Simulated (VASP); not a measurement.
# Ni (Im-3m) in VASP: further runs

The runs below take Ni through single point, with LDA.

Everything below comes from runs of VASP 6.6.1. Logs are shortened: lines on timing, memory, paths and dates and some standing lists are left out, and cuts for length are marked.

## (1) The cell of the first run

Symmetry: Im-3m, No. 229, cubic system. The conventional cell has a = 2.711 Å, b = 2.711 Å, c = 2.711 Å, α = 90.00°, β = 90.00°, γ = 90.00°. Within 3.1 Å of Ni (site symmetry m-3m) lie 14 Ni at 2.35 to 2.71 Å.

This isn't the form of Ni at room conditions, which is fcc.

## (2) Single point, LDA (9.96 Å³/atom)

INCAR

```
SYSTEM = Ni
PREC     = Accurate       ! precision mode
ENCUT    = 520            ! plane-wave cutoff, eV
EDIFF    = 1E-6           ! SCF threshold, eV
ISMEAR   = -1             ! smearing method
SIGMA    = 0.05           ! smearing width, eV
LREAL    = .FALSE.        ! projectors in reciprocal space
LASPH    = .TRUE.         ! aspherical terms in the spheres
NELM     = 60             ! most SCF steps
ALGO     = Normal         ! electronic algorithm
ISIF     = 2              ! what is computed and relaxed
LWAVE    = .FALSE.        ! write WAVECAR
LCHARG   = .FALSE.        ! write CHGCAR
GGA      = CA             ! functional
NBANDS   = 11             ! bands
```

KPOINTS

```
regular mesh
0
G
  17 17 17
  0 0 0
```

POSCAR

```
Ni
1.0
   -1.3554684528      1.3554684528      1.3554684528
    1.3554684528     -1.3554684528      1.3554684528
    1.3554684528      1.3554684528     -1.3554684528
Ni
1
Direct
    0.0000000000      0.0000000000      0.0000000000
```

Potentials or basis: VASP PAW LDA potentials, release 64 (Ni).

Run with:

```console
> cat potpaw_LDA.64/Ni/POTCAR > POTCAR
> mpirun -np 1 vasp_std > vasp.out
```

OUTCAR:

```text
SYSTEM = Ni
   PREC = Accurate
   ENCUT = 520
   EDIFF = 1E-6
   ISMEAR = -1
   LREAL = .FALSE.
   LASPH = .TRUE.
   NELM = 60
   ISIF = 2
   GGA = CA

 ion  position               nearest neighbor table
   1  0.000  0.000  0.000-

  LATTYP: Found a body centered cubic cell.
 ALAT       =     2.7109369056

  Lattice vectors:

 A1 = (  -1.3554684528,   1.3554684528,   1.3554684528)
 A2 = (   1.3554684528,  -1.3554684528,   1.3554684528)
 A3 = (   1.3554684528,   1.3554684528,  -1.3554684528)

Analysis of symmetry for initial positions (statically):
=====================================================================
 Subroutine PRICEL returns:
 Original cell was already a primitive cell.

 Routine SETGRP: Setting up the symmetry group for a
 body centered cubic supercell.

 Subroutine GETGRP returns: Found 48 space group operations
 (whereof 48 operations were pure point group operations)
 out of a pool of 48 trial point group operations.

The static configuration has the point symmetry O_h .

Analysis of symmetry for dynamics (positions and initial velocities):
=====================================================================
 Subroutine PRICEL returns:
 Original cell was already a primitive cell.

 Routine SETGRP: Setting up the symmetry group for a
 body centered cubic supercell.

 Subroutine GETGRP returns: Found 48 space group operations
 (whereof 48 operations were pure point group operations)
 out of a pool of 48 trial point group operations.

The dynamic configuration has the point symmetry O_h .

 Subroutine INISYM returns: Found 48 space group operations
 (whereof 48 operations are pure point group operations),
 and found     1 'primitive' translations

----------------------------------------------------------------------------------------

                                     Primitive cell

  volume of cell :       9.9616

  direct lattice vectors                    reciprocal lattice vectors
    -1.355468453  1.355468453  1.355468453     0.000000000  0.368876162  0.368876162
     1.355468453 -1.355468453  1.355468453     0.368876162  0.000000000  0.368876162
     1.355468453  1.355468453 -1.355468453     0.368876162  0.368876162  0.000000000

  length of vectors
     2.347740228  2.347740228  2.347740228     0.521669671  0.521669671  0.521669671

[... 82 lines left out ...]
   IBRION =     -1    ionic relax: 0-MD 1-quasi-New 2-CG
   NFREE  =      0    steps in history (QN), initial steepest desc. (CG)
   ISIF   =      2    stress and relaxation
   ISYM   =      2    0-nonsym 1-usesym 2-fastsym
   POTIM  = 0.5000    time-step for ionic-motion
   TEBEG  =    0.0;   TEEND  =   0.0 temperature during run
   PSTRESS=    0.0 pullay stress
   NELECT =      10.0000    total number of electrons
   NUPDOWN=      -1.0000    fix difference up-down
   EMIN   =  10.00;   EMAX   =-10.00  energy-range for DOS
   EFERMI =   0.00;   METHOD = LEGACY
   ISMEAR =    -1;   SIGMA  =   0.05  broadening in eV -4-tet -1-fermi 0-gaus
   EFERMI_NEDOS =   21; number of points for ismear=-14 and -15
   IALGO  =     38    algorithm
   IMIX   =      4    mixing-type and parameters
     AMIX     =   0.40;   BMIX     =  1.00
     AMIX_MAG =   1.60;   BMIX_MAG =  1.00
  volume/ion in A,a.u.               =       9.96        67.22
  Fermi-wavevector in a.u.,A,eV,Ry     =   1.639201  3.097640 36.558560  2.686978
  Thomas-Fermi vector in A             =   2.730046
   LORBIT       =      0    0 simple, 1 ext, 2 COOP (PROOUT), +10 PAW based schemes
   GGA     = CA    functional components
   LHFCALC =     F    Hartree Fock is set to
   AEXX    =    0.0000 exact exchange contribution
   IVDW    =     0    specifies the selected vdW correction
   LEPSILON=     F    determine dielectric tensor
   LRPA    =     F    only Hartree local field effects (RPA)
 non-spin polarized calculation
  energy-cutoff  :      520.00
  volume of cell :        9.96
 maximum number of plane-waves:       276
 NGX is ok and might be reduce to    18
   NGX =  9   NGY =  9   NGZ =  9

 number of electron      10.0000008 magnetization

 Free energy of the ion-electron system (eV)
  ---------------------------------------------------
  ext. energy  EPLUGINS =         0.00000000
  ---------------------------------------------------
  free energy    TOTEN  =        -6.48811459 eV

  energy without entropy =       -6.47358654  energy(sigma->0) =       -6.48085057

 E-fermi :  10.1595     XC(G=0): -14.1403

 val. band max:       10.1406158831   @ k =  -0.2353   0.2353   0.1765
 cond. band min:      10.1626720326   @ k =  -0.4118   0.4118   0.3529
 fundamental gap:      0.0220561495
 Fermi energy:        10.1594806986

 k-point     1 :       0.0000    0.0000    0.0000
  band No.  band energies     occupation
      1       0.7587      2.00000
      2       8.0064      2.00000
      3       8.0064      2.00000
      4       8.0064      2.00000
      5       9.5637      1.99999
      6       9.5637      1.99999
      7      37.6405      0.00000
      8      37.6405      0.00000
      9      37.6405      0.00000
     10      43.2035      0.00000
     11      43.2035      0.00000
[... 309 lines left out ...]
 k-point    24 :       0.1765    0.1765    0.0000
  band No.  band energies     occupation
      1       4.3078      2.00000
      2       7.3913      2.00000
      3       7.4684      2.00000
      4       9.2141      2.00000
      5       9.7172      1.99971
      6      10.0626      1.74836
      7      26.4816      0.00000
      8      27.3814      0.00000
      9      33.2801      0.00000
     10      38.1955      0.00000
     11      41.8969      0.00000

 [... further k-points ...]

------------------------ aborting loop because EDIFF is reached ----------------------------------------

  FORCE on cell =-STRESS in cart. coord.  units (eV):
  Direction    XX          YY          ZZ          XY          YZ          ZX
  --------------------------------------------------------------------------------------
  -------------------------------------------------------------------------------------
  Total        0.1227327      0.1227327      0.1227327      0.0000000     -0.0000000      0.0000000
  in kB       19.7397996     19.7397996     19.7397996      0.0000000     -0.0000000      0.0000000
  external PRESSURE =      19.7397996 kB  Pullay stress =       0.0000000 kB

 VOLUME and BASIS-vectors are now :
 -----------------------------------------------------------------------------
  energy-cutoff  :      520.00
  volume of cell :        9.96
      direct lattice vectors                 reciprocal lattice vectors
    -1.355468453  1.355468453  1.355468453     0.000000000  0.368876162  0.368876162
     1.355468453 -1.355468453  1.355468453     0.368876162  0.000000000  0.368876162
     1.355468453  1.355468453 -1.355468453     0.368876162  0.368876162  0.000000000

 POSITION                                       TOTAL-FORCE (eV/Angst)
 -----------------------------------------------------------------------------------
      0.00000      0.00000      0.00000         0.000000      0.000000      0.000000
 -----------------------------------------------------------------------------------
    total drift:                                0.000000      0.000000      0.000000

  FREE ENERGIE OF THE ION-ELECTRON SYSTEM (eV)
  ---------------------------------------------------
  free  energy   TOTEN  =        -6.4881145933 eV

  energy  without entropy=       -6.4735865439  energy(sigma->0) =       -6.48085057
```

stdout:

```text
POSCAR found type information on POSCAR Ni
 POSCAR found :  1 types and       1 ions
 scaLAPACK will be used
 LDA part: xc-table for (Slater(with rela. corr.)+CA(PZ))
 , standard interpolation
 POSCAR, INCAR and KPOINTS ok, starting setup
 FFT: planning ... GRIDC
 FFT: planning ... GRID_SOFT
 FFT: planning ... GRID
 WAVECAR not read
 entering main loop
```

It took 32 s on 1 thread of Intel Xeon 8259CL, shared host; peak memory 0.13 GiB.

Results:

- Free energy: -6.4881 eV
- Pressure: 2.0 GPa
- Band gap on the k mesh: zero (bands 5 and 6 overlap by 1.11 eV)

Caveat: the run has no spin polarisation. Spin polarisation is off, so any magnetic state and its effect on volume and gap are missing.

## (3) Single point, LDA

This run uses another cell than the first one, of 10.60 Å³/atom.

INCAR

```
SYSTEM = Ni
  ALGO = Normal
  EDIFF = 1E-6
  ENCUT = 520
  ISIF = 2
  ISMEAR = -1
  LASPH = .True.
  LCHARG = .True.
  LELF = .True.
  LREAL = .False.
  LVHAR = .True.
  LWAVE = .False.
  NBANDS = 11
  NELM = 60
  PREC = Accurate
  SIGMA = 0.05
```

KPOINTS

```
k-points
0
Gamma
  17 17 17
  0 0 0
```

POSCAR

```
Ni
1.0
   -1.3837154700      1.3837154700      1.3837154700
    1.3837154700     -1.3837154700      1.3837154700
    1.3837154700      1.3837154700     -1.3837154700
Ni
1
Direct
    0.0000000000      0.0000000000      0.0000000000
```

Potentials or basis: VASP PAW LDA potentials, release 64 (Ni).

Run with:

```console
> cat potpaw_LDA.64/Ni/POTCAR > POTCAR
> mpirun -np 1 vasp_std > vasp.out
```

Wall time 32 s (1 thread of Intel Xeon 8259CL, shared host); peak memory 0.13 GiB.

Results (log left out):

| Item | Value |
| --- | --- |
| Free energy | -6.4667 eV |
| Pressure | -11.9 GPa |
| Band gap on the k mesh | zero (bands 5 and 6 overlap by 1.00 eV) |

Levels at points of the mesh, in eV from the Fermi level:
```csv
k point,band 1,band 2,band 3,band 4,band 5,band 6,band 7,band 8,band 9,band 10
"(0.00, 0.00, 0.00)",-8.95,-1.97,-1.97,-1.97,-0.54,-0.54,26.85,26.85,26.85,31.96
```

Caveat: the cell stands under tension; the run has no spin polarisation. Spin polarisation is off, so any magnetic state and its effect on volume and gap are missing.

## (4) Single point, LDA (11.23 Å³/atom)

This run uses another cell than the first one, of 11.23 Å³/atom.

INCAR

```
SYSTEM = Ni
ALGO     = Normal         ! electronic algorithm
EDIFF    = 1E-6           ! SCF threshold, eV
ENCUT    = 520            ! plane-wave cutoff, eV
ISIF     = 2              ! what is computed and relaxed
ISMEAR   = -1             ! smearing method
LASPH    = .True.         ! aspherical terms in the spheres
LCHARG   = .False.        ! write CHGCAR
LREAL    = .False.        ! projectors in reciprocal space
LWAVE    = .False.        ! write WAVECAR
NBANDS   = 11             ! bands
NELM     = 100            ! most SCF steps
PREC     = Accurate       ! precision mode
SIGMA    = 0.05           ! smearing width, eV
```

KPOINTS is that of step 3.

POSCAR

```
Ni
1.0
   -1.4108540358      1.4108540358      1.4108540358
    1.4108540358     -1.4108540358      1.4108540358
    1.4108540358      1.4108540358     -1.4108540358
Ni
1
Direct
    0.0000000000      0.0000000000      0.0000000000
```

Run with:

```console
> cat potpaw_LDA.64/Ni/POTCAR > POTCAR
> mpirun -np 1 vasp_std > vasp.out
```

Wall time 32 s (1 thread of Intel Xeon 8259CL, shared host); peak memory 0.13 GiB.

It converged, with:

- Free energy: -6.3994 eV
- Pressure: -21.4 GPa
- Band gap on the k mesh: zero (bands 5 and 6 overlap by 0.91 eV)

Levels at points of the mesh, in eV from the Fermi level:
```csv
k point,band 2,band 3,band 4,band 5,band 6,band 7,band 8,band 9
"(0.00, 0.00, 0.00)",-1.81,-1.81,-1.81,-0.49,-0.49,26.26,26.26,26.26
```

Caveat: the cell stands under tension; the run has no spin polarisation. Spin polarisation is off, so any magnetic state and its effect on volume and gap are missing.

## (5) Single point, LDA (11.87 Å³/atom)

This run uses another cell than the first one, of 11.87 Å³/atom.

INCAR

```
PREC = Accurate
ENCUT = 520
EDIFF = 1E-6
ISMEAR = -1
SIGMA = 0.05
LREAL = F
LASPH = T
NELM = 60
ALGO = Normal
ISIF = 2
LWAVE = F
LCHARG = T
LELF = T
LVHAR = T
NBANDS = 11
```

KPOINTS

```
Automatic mesh
0
Gamma
  17 17 17
```

POSCAR

```
Ni
1.0
   -1.4369868833      1.4369868833      1.4369868833
    1.4369868833     -1.4369868833      1.4369868833
    1.4369868833      1.4369868833     -1.4369868833
Ni
1
Direct
    0.0000000000      0.0000000000      0.0000000000
```

Run with:

```console
> cat potpaw_LDA.64/Ni/POTCAR > POTCAR
> mpirun -np 1 vasp_std > vasp.out
```

Wall time 32 s (1 thread of Intel Xeon 8259CL, shared host); peak memory 0.13 GiB.

It converged, with:

```yaml
Free_energy: -6.3007 eV
Pressure: -27.9 GPa
Band_gap_on_the_k_mesh: zero (bands 5 and 6 overlap by 0.84 eV)
```

Levels at points of the mesh, in eV from the Fermi level:
```
           k point  band 1  band 2  band 3  band 4  band 5  band 6  band 7  band 8  band 9  band 10
(0.00, 0.00, 0.00)   -8.18   -1.67   -1.67   -1.67   -0.45   -0.45   25.70   25.70   25.70    30.05
```

Caveat: the cell stands under tension; the run has no spin polarisation. Spin polarisation is off, so any magnetic state and its effect on volume and gap are missing.

## (6) The runs side by side

| cell | gap on the mesh (eV) | pressure (GPa) |
| --- | --- | --- |
| a = 2.348 Å, angles 109.5°, 1 atom | none | 2.0 |
| a = 2.397 Å, angles 109.5°, 1 atom | none | -11.9 |
| a = 2.444 Å, angles 109.5°, 1 atom | none | -21.4 |
| a = 2.489 Å, angles 109.5°, 1 atom | none | -27.9 |

Alike in all rows: task single point; level LDA; potentials or basis VASP PAW LDA potentials, release 64 (Ni); no spin polarisation; k mesh 17 × 17 × 17; cutoff (eV) 520; smearing fermi-dirac 0.05 eV.

Caveats: the run has no spin polarisation; the cell stands under tension (at least some runs).

Absolute energies hang on the potentials; compare differences alone.
